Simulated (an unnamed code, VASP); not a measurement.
**One calculation of InAs, two programs**

Contents of INCAR:

```
ALGO     = Normal         # electronic algorithm
EDIFF    = 1E-6           # SCF threshold, eV
ENCUT    = 500            # plane-wave cutoff, eV
GGA      = PE             # functional
GGA_COMPAT= False        
ISIF     = 2              # what is computed and relaxed
ISMEAR   = -1             # smearing method
LASPH    = True           # aspherical terms in the spheres
LCHARG   = False          # write CHGCAR
LREAL    = False          # projectors in reciprocal space
LWAVE    = False          # write WAVECAR
NBANDS   = 16             # bands
NELM     = 120            # most SCF steps
PREC     = Accurate       # precision mode
SIGMA    = 0.02           # smearing width, eV
```

KPOINTS

```
k-points
0
Gamma
  8 8 8
```

POSCAR

```
InAs
1.0
    0.0000000000      3.0545904655      3.0069388543
    3.0545904655      0.0000000000      3.0069388543
    3.0545904655      3.0545904655      0.0000000000
In As
1 1
Direct
    0.0000000000      0.0000000000      0.0000000000
    0.2500000000      0.2500000000      0.2500000000
```

Input for the unnamed code:

```yaml
crystal:
  lattice:
    - [0.0, 3.0545904655, 3.0069388543]
    - [3.0545904655, 0.0, 3.0069388543]
    - [3.0545904655, 3.0545904655, 0.0]
  atoms:
    - { symbol: In, position: [0.0, 0.0, 0.0] }
    - { symbol: As, position: [0.25, 0.25, 0.25] }
kpoints:
  mp_grid: { grid: [8, 8, 8] }
  band_path:
    path:
      - [0.0, 0.0, 0.0]
      - [-0.5, -0.5, 0.0]
      - [-0.375, -0.375, 0.25]
      - [-0.375, 0.0, 0.375]
      - [0.0, 0.0, 0.5]
      - [-0.5, -0.25, 0.25]
    npoints: 1
hamiltonian:
  xc: pbe
scf:
  occupations: { method: fermi_dirac, width: 0.02 }
  n_extra_bands: 4
output:
  forces: true
  stress: true
  eigenvalues: true
```

Change from the starting cell: uniaxial_z strain -1.6%.

Alike in both runs: task single point; functional PBE; k mesh 8 × 8 × 8; occupations fermi-dirac, width 0.02 eV; no spin polarisation.

|  | VASP | unnamed code |
| --- | --- | --- |
| version | VASP 6.6.1 | unnamed code |
| potentials or method | VASP PAW PBE potentials, release 64 (In_d, As) | plane waves, PAW |
| plane-wave cutoff (eV) | 500 | 420 |
| valence electrons in the cell | 18 | 28 |

```tsv
	VASP	unnamed code	unnamed code less VASP
pressure (GPa)	3.0	3.0	-0.06
traceless stress, the component that is largest in VASP (GPa)	0.31	0.31	+0.002
```

The functional is the same, so the differences come from potentials, cutoffs and numerics. VASP's potentials hold 18 valence electrons a cell and the unnamed code's 28, so a difference there can come from the potentials and not from the codes.
